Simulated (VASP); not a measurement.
# BaZrO3 (l.bB) (Pm-3m) in VASP: a series of runs

The runs below take BaZrO3 (l.bB) through single point, with LDA.

Program: VASP 6.6.1. These are calculated values, not measurements. Logs are shortened: lines on timing, memory, paths and dates and some standing lists are left out, and cuts for length are marked.

## (1) The cell of the first run

Symmetry: Pm-3m, No. 221, cubic system. The conventional cell has a = 4.148 Å, b = 4.148 Å, c = 4.148 Å, α = 90.00°, β = 90.00°, γ = 90.00°. Ba (site symmetry m-3m) has 12 O at 2.93 Å and 8 Zr at 3.59 Å within 3.9 Å. Zr (site symmetry m-3m) has 6 O at 2.07 Å within 2.7 Å. O (site symmetry 4/mmm) has 2 Zr at 2.07 Å within 2.7 Å.

## (2) Single point, LDA

INCAR

```
SYSTEM = BaZrO3
ALGO = Normal ; EDIFF = 1E-6
ENCUT = 600 ; GGA = CA
GGA_COMPAT = .FALSE. ; ISIF = 2
ISMEAR = 0 ; LASPH = .TRUE.
LCHARG = .FALSE. ; LREAL = .FALSE.
LWAVE = .FALSE. ; NBANDS = 28
NELM = 120 ; PREC = Accurate
SIGMA = 0.02
```

KPOINTS

```
k-points
0
G
  6 6 6
  0 0 0
```

POSCAR

```
BaZrO3
1.0
    4.1475222574      0.0000000000      0.0000000000
    0.0000000000      4.1475222574      0.0000000000
    0.0000000000      0.0000000000      4.1475222574
Ba Zr O
1 1 3
Direct
    0.0000000000      0.0000000000      0.0000000000
    0.5000000000      0.5000000000      0.5000000000
    0.5000000000      0.5000000000      0.0000000000
    0.0000000000      0.5000000000      0.5000000000
    0.5000000000      0.0000000000      0.5000000000
```

Potentials or basis: VASP PAW LDA potentials, release 64 (Ba_sv, Zr_sv, O).

Command:

```bash
cat potpaw_LDA.64/Ba_sv/POTCAR potpaw_LDA.64/Zr_sv/POTCAR potpaw_LDA.64/O/POTCAR > POTCAR
mpirun -np 1 vasp_std > vasp.out
```

OUTCAR:

```text
SYSTEM = BaZrO3
   EDIFF = 1E-6
   ENCUT = 600
   GGA = CA
   ISIF = 2
   ISMEAR = 0
   LASPH = .TRUE.
   LREAL = .FALSE.
   NELM = 120
   PREC = Accurate

 ion  position               nearest neighbor table
   1  0.000  0.000  0.000-   3 2.93   4 2.93   5 2.93   4 2.93   5 2.93   3 2.93   4 2.93   4 2.93
                             3 2.93   5 2.93   5 2.93   3 2.93   2 3.59   2 3.59   2 3.59   2 3.59
   2  0.500  0.500  0.500-   3 2.07   4 2.07   5 2.07   3 2.07   5 2.07   4 2.07   1 3.59   1 3.59
                             1 3.59   1 3.59   1 3.59   1 3.59   1 3.59   1 3.59
   3  0.500  0.500  0.000-   2 2.07   2 2.07   1 2.93   1 2.93   1 2.93   1 2.93
   4  0.000  0.500  0.500-   2 2.07   2 2.07   1 2.93   1 2.93   1 2.93   1 2.93
   5  0.500  0.000  0.500-   2 2.07   2 2.07   1 2.93   1 2.93   1 2.93   1 2.93

  LATTYP: Found a simple cubic cell.
 ALAT       =     4.1475222574

  Lattice vectors:

 A1 = (   4.1475222574,   0.0000000000,   0.0000000000)
 A2 = (   0.0000000000,   4.1475222574,   0.0000000000)
 A3 = (   0.0000000000,   0.0000000000,   4.1475222574)

Analysis of symmetry for initial positions (statically):
=====================================================================
 Subroutine PRICEL returns:
 Original cell was already a primitive cell.

 Routine SETGRP: Setting up the symmetry group for a
 simple cubic supercell.

 Subroutine GETGRP returns: Found 48 space group operations
 (whereof 48 operations were pure point group operations)
 out of a pool of 48 trial point group operations.

The static configuration has the point symmetry O_h .

Analysis of symmetry for dynamics (positions and initial velocities):
=====================================================================
 Subroutine PRICEL returns:
 Original cell was already a primitive cell.

 Routine SETGRP: Setting up the symmetry group for a
 simple cubic supercell.

 Subroutine GETGRP returns: Found 48 space group operations
 (whereof 48 operations were pure point group operations)
 out of a pool of 48 trial point group operations.

The dynamic configuration has the point symmetry O_h .

 Subroutine INISYM returns: Found 48 space group operations
 (whereof 48 operations are pure point group operations),
 and found     1 'primitive' translations

----------------------------------------------------------------------------------------

                                     Primitive cell

  volume of cell :      71.3454

  direct lattice vectors                    reciprocal lattice vectors
     4.147522257  0.000000000  0.000000000     0.241107808  0.000000000  0.000000000
     0.000000000  4.147522257  0.000000000     0.000000000  0.241107808  0.000000000
     0.000000000  0.000000000  4.147522257     0.000000000  0.000000000  0.241107808

  length of vectors
     4.147522257  4.147522257  4.147522257     0.241107808  0.241107808  0.241107808

  position of ions in fractional coordinates (direct lattice)
     0.000000000  0.000000000  0.000000000
     0.500000000  0.500000000  0.500000000
     0.500000000  0.500000000  0.000000000
     0.000000000  0.500000000  0.500000000
     0.500000000  0.000000000  0.500000000

  ion indices of the primitive-cell ions
   primitive index   ion index
                 1           1
                 2           2
                 3           3
                 4           4
                 5           5

----------------------------------------------------------------------------------------

 KPOINTS: k-points

Automatic generation of k-mesh.
 Grid dimensions read from file:
 generate k-points for:    6    6    6

 Generating k-lattice:

  Cartesian coordinates                     Fractional coordinates (reciprocal lattice)
     0.040184635  0.000000000  0.000000000     0.166666667  0.000000000  0.000000000
     0.000000000  0.040184635  0.000000000     0.000000000  0.166666667  0.000000000
     0.000000000  0.000000000  0.040184635     0.000000000  0.000000000  0.166666667

  Length of vectors
     0.040184635  0.040184635  0.040184635

  Shift w.r.t. Gamma in fractional coordinates (k-lattice)
     0.000000000  0.000000000  0.000000000

 Subroutine IBZKPT returns following result:
 ===========================================

 Found     20 irreducible k-points:

 Following reciprocal coordinates:
            Coordinates               Weight
  0.000000  0.000000  0.000000      1.000000
  0.166667  0.000000  0.000000      6.000000
  0.333333  0.000000  0.000000      6.000000
  0.500000  0.000000  0.000000      3.000000
  0.166667  0.166667  0.000000     12.000000
  0.333333  0.166667  0.000000     24.000000
[... 12 lines left out ...]
  0.500000  0.500000  0.333333      6.000000
  0.500000  0.500000  0.500000      1.000000
   k-points           NKPTS =     20   k-points in BZ     NKDIM =     20   number of bands    NBANDS=     28
   number of dos      NEDOS =    301   number of ions     NIONS =      5
   total plane-waves  NPLWV =  46656
   dimension x,y,z NGX =    36 NGY =   36 NGZ =   36
   dimension x,y,z NGXF=    72 NGYF=   72 NGZF=   72
   ions per type =               1   1   3
   NGX,Y,Z   is equivalent  to a cutoff of  14.43, 14.43, 14.43 a.u.
   NGXF,Y,Z  is equivalent  to a cutoff of  28.86, 28.86, 28.86 a.u.
 SYSTEM =  BaZrO3
   PREC   = accura    normal or accurate (medium, high low for compatibility)
   ISTART =      0    job   : 0-new  1-cont  2-samecut
   ICHARG =      2    charge: 1-file 2-atom 10-const
   ISPIN  =      1    spin polarized calculation?
   LNONCOLLINEAR =      F non collinear calculations
   LSORBIT =      F    spin-orbit coupling
   LASPH  =      T    aspherical Exc in radial PAW
   ENCUT  =  600.0 eV  44.10 Ry    6.64 a.u.   8.28  8.28  8.28*2*pi/ulx,y,z
   NELM   =    120;   NELMIN=  2; NELMDL= -5     # of ELM steps
   EDIFF  = 0.1E-05   stopping-criterion for ELM
   LREAL  =      F    real-space projection
   EDIFFG = 0.1E-04   stopping-criterion for IOM
   NSW    =      0    number of steps for IOM
   IBRION =     -1    ionic relax: 0-MD 1-quasi-New 2-CG
   NFREE  =      0    steps in history (QN), initial steepest desc. (CG)
   ISIF   =      2    stress and relaxation
   ISYM   =      2    0-nonsym 1-usesym 2-fastsym
   POTIM  = 0.5000    time-step for ionic-motion
   TEBEG  =    0.0;   TEEND  =   0.0 temperature during run
   PSTRESS=    0.0 pullay stress
   NELECT =      40.0000    total number of electrons
   NUPDOWN=      -1.0000    fix difference up-down
   EMIN   =  10.00;   EMAX   =-10.00  energy-range for DOS
   EFERMI =   0.00;   METHOD = LEGACY
   ISMEAR =     0;   SIGMA  =   0.02  broadening in eV -4-tet -1-fermi 0-gaus
   EFERMI_NEDOS =   21; number of points for ismear=-14 and -15
   IALGO  =     38    algorithm
   IMIX   =      4    mixing-type and parameters
     AMIX     =   0.40;   BMIX     =  1.00
     AMIX_MAG =   1.60;   BMIX_MAG =  1.00
  volume/ion in A,a.u.               =      14.27        96.29
  Fermi-wavevector in a.u.,A,eV,Ry     =   1.349914  2.550968 24.793459  1.822268
  Thomas-Fermi vector in A             =   2.477462
   LORBIT       =      0    0 simple, 1 ext, 2 COOP (PROOUT), +10 PAW based schemes
   GGA     = CA    functional components
   LHFCALC =     F    Hartree Fock is set to
   AEXX    =    0.0000 exact exchange contribution
   IVDW    =     0    specifies the selected vdW correction
   LEPSILON=     F    determine dielectric tensor
   LRPA    =     F    only Hartree local field effects (RPA)
 non-spin polarized calculation
 Gauss-broadening in eV      SIGMA  =   0.02
  energy-cutoff  :      600.00
  volume of cell :       71.35
 maximum number of plane-waves:      2408
 NGX is ok and might be reduce to    36
   NGX = 17   NGY = 17   NGZ = 17

 number of electron      39.9999990 magnetization

 Free energy of the ion-electron system (eV)
  ---------------------------------------------------
  ext. energy  EPLUGINS =         0.00000000
  ---------------------------------------------------
  free energy    TOTEN  =       -45.74521547 eV

  energy without entropy =      -45.74521547  energy(sigma->0) =      -45.74521547

 E-fermi :   3.9597     XC(G=0): -11.3936

 val. band max:        3.7009465819   @ k =   0.5000   0.5000   0.5000
 cond. band min:       6.8341849952   @ k =   0.0000   0.0000   0.0000
 fundamental gap:      3.1332384133
 Fermi energy:         3.9596890274

 k-point     1 :       0.0000    0.0000    0.0000
  band No.  band energies     occupation
      1     -42.7663      2.00000
      2     -21.3418      2.00000
      3     -21.1511      2.00000
      4     -21.1511      2.00000
      5     -21.1511      2.00000
      6     -12.4086      2.00000
[... 20 lines left out ...]
     27      11.5368      0.00000
     28      11.5368      0.00000

 k-point     2 :       0.1667    0.0000    0.0000
  band No.  band energies     occupation
      1     -42.7653      2.00000
      2     -21.4222      2.00000
      3     -21.1489      2.00000
      4     -21.1489      2.00000
      5     -21.1258      2.00000
      6     -12.4299      2.00000
[... 20 lines left out ...]
     27      11.5392      0.00000
     28      12.0646      0.00000

 k-point     3 :       0.3333    0.0000    0.0000
  band No.  band energies     occupation
      1     -42.7632      2.00000
      2     -21.5657      2.00000
      3     -21.1445      2.00000
      4     -21.1445      2.00000
      5     -21.0855      2.00000
      6     -12.5686      2.00000
[... 20 lines left out ...]
     27      11.5386      0.00000
     28      11.7492      0.00000

 k-point     4 :       0.5000    0.0000    0.0000
  band No.  band energies     occupation
      1     -42.7622      2.00000
      2     -21.6327      2.00000
      3     -21.1423      2.00000
      4     -21.1423      2.00000
      5     -21.0670      2.00000
      6     -12.6434      2.00000
[... 454 lines left out ...]
     27      12.1112      0.00000
     28      12.8477      0.00000

 k-point    19 :       0.5000    0.5000    0.3333
  band No.  band energies     occupation
      1     -42.7551      2.00000
      2     -21.4230      2.00000
      3     -21.4230      2.00000
      4     -21.3518      2.00000
      5     -21.1946      2.00000
      6     -11.3773      2.00000
[... 20 lines left out ...]
     27      12.3912      0.00000
     28      13.2184      0.00000

 k-point    20 :       0.5000    0.5000    0.5000
  band No.  band energies     occupation
      1     -42.7540      2.00000
      2     -21.4198      2.00000
      3     -21.4198      2.00000
      4     -21.4198      2.00000
      5     -21.1836      2.00000
      6     -11.0490      2.00000
[... 20 lines left out ...]
     27      13.0854      0.00000
     28      13.0854      0.00000

------------------------ aborting loop because EDIFF is reached ----------------------------------------

  FORCE on cell =-STRESS in cart. coord.  units (eV):
  Direction    XX          YY          ZZ          XY          YZ          ZX
  --------------------------------------------------------------------------------------
  -------------------------------------------------------------------------------------
  Total        0.5908217      0.5908217      0.5908217      0.0000000     -0.0000000      0.0000000
  in kB       13.2678579     13.2678579     13.2678579      0.0000000     -0.0000000      0.0000000
  external PRESSURE =      13.2678579 kB  Pullay stress =       0.0000000 kB

 VOLUME and BASIS-vectors are now :
 -----------------------------------------------------------------------------
  energy-cutoff  :      600.00
  volume of cell :       71.35
      direct lattice vectors                 reciprocal lattice vectors
     4.147522257  0.000000000  0.000000000     0.241107808  0.000000000  0.000000000
     0.000000000  4.147522257  0.000000000     0.000000000  0.241107808  0.000000000
     0.000000000  0.000000000  4.147522257     0.000000000  0.000000000  0.241107808

 POSITION                                       TOTAL-FORCE (eV/Angst)
 -----------------------------------------------------------------------------------
      0.00000      0.00000      0.00000         0.000000      0.000000      0.000000
      2.07376      2.07376      2.07376         0.000000      0.000000      0.000000
      2.07376      2.07376      0.00000         0.000000      0.000000      0.000000
      0.00000      2.07376      2.07376         0.000000      0.000000      0.000000
      2.07376      0.00000      2.07376         0.000000      0.000000      0.000000
 -----------------------------------------------------------------------------------
    total drift:                                0.000000      0.000000      0.000000

  FREE ENERGIE OF THE ION-ELECTRON SYSTEM (eV)
  ---------------------------------------------------
  free  energy   TOTEN  =       -45.7452154731 eV

  energy  without entropy=      -45.7452154731  energy(sigma->0) =      -45.74521547
```

It took 38 s on 1 thread of AMD EPYC 7R43 (Zen 3), shared host; peak memory 0.17 GiB.

What came out:

| Item | Value |
| --- | --- |
| Free energy | -45.7452 eV |
| Pressure | 1.3 GPa |
| Band gap on the k mesh | 3.13 eV, indirect (least direct gap 3.31 eV) |

Levels at points of the mesh, in eV from the valence-band top:
```
           k point  band 17  band 18  band 19  band 20  band 21  band 22  band 23  band 24
(0.00, 0.00, 0.00)    -1.05    -0.18    -0.18    -0.18     3.13     3.13     3.13     4.55
(0.50, 0.00, 0.00)    -1.81    -1.81    -0.40    -0.40     3.62     5.86     5.86     6.45
(0.50, 0.50, 0.00)    -0.93    -0.93    -0.70    -0.08     5.83     5.83     6.57     6.66
(0.50, 0.50, 0.50)    -2.57     0.00     0.00     0.00     6.04     6.04     6.04     7.25
```

Caveat: spin-orbit coupling is left out, which moves the levels of the heavy elements. As with any semilocal functional, this LDA gap is likely too small.

## (3) Single point, LDA

INCAR

```
PREC = Accurate ; ENCUT = 600
EDIFF = 1E-6 ; ISMEAR = 0
SIGMA = 0.02 ; LREAL = F
LASPH = T ; NELM = 120
ALGO = Normal ; ISIF = 2
LWAVE = F ; LCHARG = T
GGA = CA ; LELF = T
LVHAR = T ; NBANDS = 28
GGA_COMPAT = F
```

KPOINTS

```
Automatic mesh
0
Gamma
  6 6 6
```

POSCAR is that of step 2.

Potentials or basis: VASP PAW LDA potentials, release 64 (Ba_sv, Zr_sv, O).

Command:

```bash
cat potpaw_LDA.64/Ba_sv/POTCAR potpaw_LDA.64/Zr_sv/POTCAR potpaw_LDA.64/O/POTCAR > POTCAR
mpirun -np 1 vasp_std > vasp.out
```

OUTCAR:

```text
PREC = Accurate
   ENCUT = 600
   EDIFF = 1E-6
   ISMEAR = 0
   LREAL = F
   LASPH = T
   NELM = 120
   ISIF = 2
   GGA = CA

 ion  position               nearest neighbor table
   1  0.000  0.000  0.000-   3 2.93   4 2.93   5 2.93   4 2.93   5 2.93   3 2.93   4 2.93   4 2.93
                             3 2.93   5 2.93   5 2.93   3 2.93   2 3.59   2 3.59   2 3.59   2 3.59
   2  0.500  0.500  0.500-   3 2.07   4 2.07   5 2.07   3 2.07   5 2.07   4 2.07   1 3.59   1 3.59
                             1 3.59   1 3.59   1 3.59   1 3.59   1 3.59   1 3.59
   3  0.500  0.500  0.000-   2 2.07   2 2.07   1 2.93   1 2.93   1 2.93   1 2.93
[... 820 lines left out ...]
  -------------------------------------------------------------------------------------
  Total        0.5908217      0.5908217      0.5908217      0.0000000     -0.0000000      0.0000000
  in kB       13.2678579     13.2678579     13.2678579      0.0000000     -0.0000000      0.0000000
  external PRESSURE =      13.2678579 kB  Pullay stress =       0.0000000 kB

 VOLUME and BASIS-vectors are now :
 -----------------------------------------------------------------------------
  energy-cutoff  :      600.00
  volume of cell :       71.35
      direct lattice vectors                 reciprocal lattice vectors
     4.147522257  0.000000000  0.000000000     0.241107808  0.000000000  0.000000000
     0.000000000  4.147522257  0.000000000     0.000000000  0.241107808  0.000000000
     0.000000000  0.000000000  4.147522257     0.000000000  0.000000000  0.241107808

 POSITION                                       TOTAL-FORCE (eV/Angst)
 -----------------------------------------------------------------------------------
      0.00000      0.00000      0.00000         0.000000      0.000000      0.000000
      2.07376      2.07376      2.07376         0.000000      0.000000      0.000000
      2.07376      2.07376      0.00000         0.000000      0.000000      0.000000
      0.00000      2.07376      2.07376         0.000000      0.000000      0.000000
      2.07376      0.00000      2.07376         0.000000      0.000000      0.000000
 -----------------------------------------------------------------------------------
    total drift:                                0.000000      0.000000      0.000000

  FREE ENERGIE OF THE ION-ELECTRON SYSTEM (eV)
  ---------------------------------------------------
  free  energy   TOTEN  =       -45.7452154731 eV

  energy  without entropy=      -45.7452154731  energy(sigma->0) =      -45.74521547
```

Wall time 41 s (1 thread of AMD EPYC 7R43 (Zen 3), shared host); peak memory 0.17 GiB.

Results:

```
Free energy            : -45.7452 eV
Pressure               : 1.3 GPa
Band gap on the k mesh : 3.13 eV, indirect (least direct gap 3.31 eV)
```

Caveat: spin-orbit coupling is left out, which moves the levels of the heavy elements.
